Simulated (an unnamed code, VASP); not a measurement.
## InSe in VASP and in the unnamed code

```
In Se
1.0
     8.44225   -0.05990   -0.03585
     7.53352    3.81068   -0.03585
     7.53352    1.76872    3.37553
In Se
2 2
Direct
  0.99943 0.99943 0.99943
  0.11194 0.11194 0.11194
  0.61417 0.61417 0.61417
  0.83047 0.83047 0.83047
```

Alike in both runs: functional LDA; k mesh 6 × 6 × 6; no spin polarisation.

The unnamed code relaxed the structure, and its values are those at the end. VASP's run is a single point on that final structure, the one shown.

|  | VASP | unnamed code |
| --- | --- | --- |
| version | VASP 6.6.1 | unnamed code |
| potentials or method | VASP PAW LDA potentials, release 64 (In_d, Se), cutoff 520 eV | plane waves, PAW |
| occupations | gaussian, width 0.01 eV | fixed |
| valence electrons in the cell | 38 | 58 |

|  | VASP | unnamed code | unnamed code less VASP |
| --- | --- | --- | --- |
| pressure (GPa) | 0.2 | 0.0 | -0.16 |
| rms of the force components (eV/Å) | 0.013 | 0.000 | -0.0128 |

LDA's correlation is that of Perdew and Zunger in VASP and of Perdew and Wang (1992) in the unnamed code. VASP's potentials hold 38 valence electrons a cell and the unnamed code's 58, so a difference there can come from the potentials and not from the codes.
